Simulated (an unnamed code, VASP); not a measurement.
**Two plane-wave programs on HgTe**

```xyz
2
Lattice="0.0000 3.1587 3.1587 3.1587 0.0000 3.1587 3.1587 3.1587 0.0000" Properties=species:S:1:pos:R:3 pbc="T T T"
Hg    0.0000    0.0000    0.0000
Te    3.1587    3.1587    3.1587
```

Alike in both runs: task single point; functional HSE06; k mesh 4 × 4 × 4; occupations fermi-dirac, width 0.05 eV; no spin polarisation.

```csv
,VASP,unnamed code
version,VASP 6.6.1,unnamed code
potentials or method,"VASP PAW PBE potentials, release 64 (Hg, Te)",unnamed-code PAW
plane-wave cutoff (eV),520,420
valence electrons in the cell,18,36
```

The unnamed code gave:

* gap on the k mesh at the Fermi level (eV): none
* pressure (GPa): -3.7

Problem. What did VASP give for the same quantities?

Solution. gap on the k mesh at the Fermi level (eV): none; pressure (GPa): -3.8.

A gap of «none» marks a metal or a gap that the smearing closes. VASP's potentials hold 18 valence electrons a cell and the unnamed code's 36, so a difference there can come from the potentials and not from the codes.

The k mesh is coarse, so the values compare programs but aren't converged. Neither program's run includes spin-orbit coupling.

Time and hardware:

|  | VASP | unnamed code |
| --- | --- | --- |
| wall time | not given | 8 s |
| run on | 1 core | 2 threads |
| processor | Intel Xeon Platinum 8488C (Sapphire Rapids) | AMD EPYC 7R13 (Zen 3) |
| GPUs | none | 1 NVIDIA H100 GPU |
| launch command | `mpirun -np 1 vasp_std > vasp.out` | not recorded |

Each time is that of a single run on a host shared with other jobs, which can slow it. A run may also have computed things that aren't shown. The unnamed code was a development build. These times show the scale of the cost.
